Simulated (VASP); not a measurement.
Set up this calculation in VASP 6.6.1, as the native input.

```yaml
Task: single point
Functional: PBE
Potentials_or_basis: VASP PAW PBE potentials, release 64 (Zn, Se)
Cutoff: 500 eV
k_mesh: 12 × 12 × 12
Occupations: gaussian, width 0.1 eV
Spin: no spin polarisation
Dipole_correction: no
Further_INCAR_settings: ALGO = Normal; EDIFF = 1e-06; NBANDS = 26
```

The structure of ZnSe4 lies in POSCAR:

```
ZnSe4
1.0
    1.9442411520      1.1225081525      8.1689484310
   -1.9442411520      1.1225081525      8.1689484310
    0.0000000000     -2.2450163050      8.1689484310
Zn Se
1 4
Direct
    0.0000000000      0.0000000000      0.0000000000
    0.6082053478      0.6082053478      0.6082053478
    0.1971767608      0.1971767608      0.1971767608
    0.8028232392      0.8028232392      0.8028232392
    0.3917946522      0.3917946522      0.3917946522
```

The cell was generated, and may not be a known phase.

These files were run (other wordings do the same):

INCAR

```
ALGO = Normal
EDIFF = 1E-6
ENCUT = 500
GGA = PE
GGA_COMPAT = F
ISIF = 2
ISMEAR = 0
LASPH = T
LCHARG = F
LREAL = F
LWAVE = F
NBANDS = 26
NELM = 120
PREC = Accurate
SIGMA = 0.1
```

KPOINTS

```
k-points
0
Gamma
  12 12 12
```

Potentials or basis: VASP PAW PBE potentials, release 64 (Zn, Se).

Command:

```console
$ cat potpaw_PBE.64/Zn/POTCAR potpaw_PBE.64/Se/POTCAR > POTCAR
$ mpirun -np 1 vasp_std > vasp.out
```

Results of the run:

```yaml
Pressure: 0.1 GPa
Largest_force: 0.013 eV/Å
Band_gap_on_the_k_mesh: zero (bands 18 and 19 overlap by 0.23 eV)
```

Caveat: semilocal functionals underestimate gaps, and a narrow one can read as zero.

Run time: 31 min on 1 thread of Oxide Virtual Turin-like Processor (shared host), peak memory 0.8 GiB.
